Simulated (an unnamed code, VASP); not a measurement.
## AgBr, level by level in two programs

```
CELL_PARAMETERS angstrom
0.00000 2.83136 2.83136
2.83136 0.00000 2.83136
2.83136 2.83136 0.00000
ATOMIC_POSITIONS crystal
Ag 0.00000 0.00000 0.00000
Br 0.50000 0.50000 0.50000
```

Single points on this cell with VASP 6.6.1 and the unnamed code. Each row is one pair of runs. Alike in all rows: spin: off; k mesh: 8 × 8 × 8; smearing: fermi-dirac, width 0.05 eV; VASP's potentials, cutoff: VASP PAW PBE potentials, release 64 (Ag, Br), 500 eV; the unnamed code's potentials, cutoff: unnamed-code PAW, 420 eV.

```csv
level,"gap on the k mesh at the Fermi level (eV), VASP","gap on the k mesh at the Fermi level (eV), the unnamed code","least direct gap on the mesh (eV), VASP","least direct gap on the mesh (eV), the unnamed code","pressure (GPa), VASP","pressure (GPa), the unnamed code"
PBE+D3(BJ),0.67,0.67,2.75,2.75,1.8,1.9
RPBE,0.83,0.84,2.92,2.92,7.5,7.5
SVWN5,0.38,0.38,2.46,2.46,-2.4,-2.4
RPBE+D4,0.83,0.84,2.92,2.92,1.7,1.8
BLYP,0.75,0.73,2.81,2.77,8.9,8.8
```

Gap on the k mesh at the fermi level (eV): the two programs differ by at most 0.028; least direct gap on the mesh (eV): the two programs differ by at most 0.035; pressure (GPa): the two programs differ by at most 0.09.

VASP's potentials hold 18 valence electrons a cell and the unnamed code's 26, so a difference there can come from the potentials and not from the codes.

Wall times: RPBE single point in the unnamed code, 0.87 s on 2 threads. Between them, the runs used 1 to 2 threads of various Arm Neoverse and Intel Xeon processors. The hosts were shared with other jobs. The unnamed code was a development build.
